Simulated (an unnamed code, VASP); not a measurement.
## Two plane-wave programs on GaN

The input POSCAR:

```
GaN
1.0
    0.0000000000      2.2074978911      2.2074978911
    2.2074978911      0.0000000000      2.2074978911
    2.2074978911      2.2074978911      0.0000000000
Ga N
1 1
Direct
    0.0000000000      0.0000000000      0.0000000000
    0.2500000000      0.2500000000      0.2500000000
```

Contents of INCAR.step1:

```
ALGO = Normal ; EDIFF = 1E-5
ENCUT = 1000 ; GGA = PE
GGA_COMPAT = False ; ISIF = 2
ISMEAR = -1 ; LASPH = True
LREAL = False ; LWAVE = True
NBANDS = 16 ; NELM = 120
PREC = Accurate ; SIGMA = 0.05
```

The input INCAR.step2:

```
AEXX = 0.5 ; AGGAC = 1.0
AGGAX = 0.5 ; ALDAC = 0.0
ALDAX = 0.5 ; ALGO = Normal
EDIFF = 1E-6 ; ENCUT = 1000
GGA = B5 ; GGA_COMPAT = False
ISIF = 2 ; ISMEAR = -1
ISTART = 1 ; LASPH = True
LCHARG = True ; LELF = True
LHFCALC = True ; LREAL = False
LVHAR = True ; LWAVE = False
NBANDS = 16 ; NELM = 120
PREC = Accurate ; PRECFOCK = Normal
SIGMA = 0.05
```

The input KPOINTS:

```
k-points
0
Gamma
  5 5 5
```

Contents of input.yaml:

```yaml
crystal:
  lattice:
    - [0.0, 2.2074978911, 2.2074978911]
    - [2.2074978911, 0.0, 2.2074978911]
    - [2.2074978911, 2.2074978911, 0.0]
  atoms:
    - { symbol: Ga, position: [0.0, 0.0, 0.0] }
    - { symbol: "N", position: [0.25, 0.25, 0.25] }
hamiltonian:
  xc: { name: BHLYP }
  pseudopotentials: { kind: paw }
kpoints:
  mp_grid: { grid: [5, 5, 5] }
scf:
  occupations: { method: fermi_dirac, width: 0.05 }
output:
  forces: true
  stress: true
  eigenvalues: true
```

Alike in both runs: task single point; functional BHLYP; k mesh 5 × 5 × 5; occupations fermi-dirac, width 0.05 eV; no spin polarisation.

|  | VASP | unnamed code |
| --- | --- | --- |
| version | VASP 6.6.1 | unnamed code |
| potentials or method | VASP PAW PBE potentials, release 64 (Ga_d, N_h) | unnamed-code PAW |
| plane-wave cutoff (eV) | 1000 | 420 |
| valence electrons in the cell | 18 | 18 |

The unnamed code gave:

| Quantity | Value |
| --- | --- |
| gap on the k mesh at the Fermi level (eV) | 6.48 |
| least direct gap on the mesh (eV) | 6.48 |

Task: What did VASP give for the same quantities?

Result: gap on the k mesh at the Fermi level (eV): 6.54; least direct gap on the mesh (eV): 6.54.

VASP's potentials were made for PBE, not for BHLYP. With one functional, cell and mesh, what is left measures potentials, basis and numerics.

The k mesh is coarse, so the values compare programs but aren't converged. Noted on the unnamed code's run: odd divisions of the mesh miss points on the zone boundary, where band edges often lie, so the gap on the mesh can be too wide.

Run times:

|  | VASP | unnamed code |
| --- | --- | --- |
| wall time | not given | 6.3 s |
| run on | 1 core | 2 threads |
| processor | Intel Xeon Platinum 8375C (Ice Lake) | Arm Neoverse V2 |
| launch command | `mpirun -np 1 vasp_std > vasp.out` | `dft run input.yaml --threads 2 --pin off --max-ram 5632MiB --backend cpu --events-out ev --progress --plain --runs-dir out` |

Each run was timed once on a host shared with other jobs, which can slow it. A time includes anything else that the run computed. The unnamed code was a development build. These times show the scale of the cost.
